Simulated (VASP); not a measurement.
Write the native input for VASP 6.6.1 that does the following.

```yaml
Task: single point
Functional: PBE
Potentials_or_basis: VASP PAW PBE potentials, release 64 (Ru_pv, Pd, S)
Cutoff: 520 eV
k_mesh: 8 × 8 × 8
Occupations: gaussian, width 0.1 eV
Spin: no spin polarisation
Dipole_correction: no
Further_INCAR_settings: ALGO = Normal; EDIFF = 1e-06; NBANDS = 29
```

The structure of PdRuS3 lies in POSCAR:

```
PdRuS3
1.0
    4.5900998281      0.0000000000      0.0000000000
    0.0000000000      4.5900998281      0.0000000000
    0.0000000000      0.0000000000      4.5900998281
Ru Pd S
1 1 3
Direct
    0.5000000000      0.5000000000      0.5000000000
    0.0000000000      0.0000000000      0.0000000000
    0.0000000000      0.5000000000      0.5000000000
    0.5000000000      0.0000000000      0.5000000000
    0.5000000000      0.5000000000      0.0000000000
```

The input as run:

INCAR

```
SYSTEM = PdRuS3
  PREC = Accurate
  ENCUT = 520
  EDIFF = 1E-6
  ISMEAR = 0
  SIGMA = 0.1
  LREAL = .FALSE.
  LASPH = .TRUE.
  NELM = 80
  ALGO = Normal
  ISIF = 2
  LWAVE = .FALSE.
  LCHARG = .FALSE.
  GGA = PE
  NBANDS = 29
```

KPOINTS

```
regular mesh
0
G
  8 8 8
  0 0 0
```

Potentials or basis: VASP PAW PBE potentials, release 64 (Ru_pv, Pd, S).

The run is started by

```sh
$ cat potpaw_PBE.64/Ru_pv/POTCAR potpaw_PBE.64/Pd/POTCAR potpaw_PBE.64/S/POTCAR > POTCAR
$ mpirun -np 1 vasp_std > vasp.out
```

It gave:

```json
{
 "Pressure": "-0.2 GPa",
 "Band gap on the k mesh": "zero (bands 21 and 22 overlap by 1.13 eV)"
}
```

Run time: 35 s on 1 thread of Intel Xeon 8481C, with other jobs on the host, peak memory 0.27 GiB.
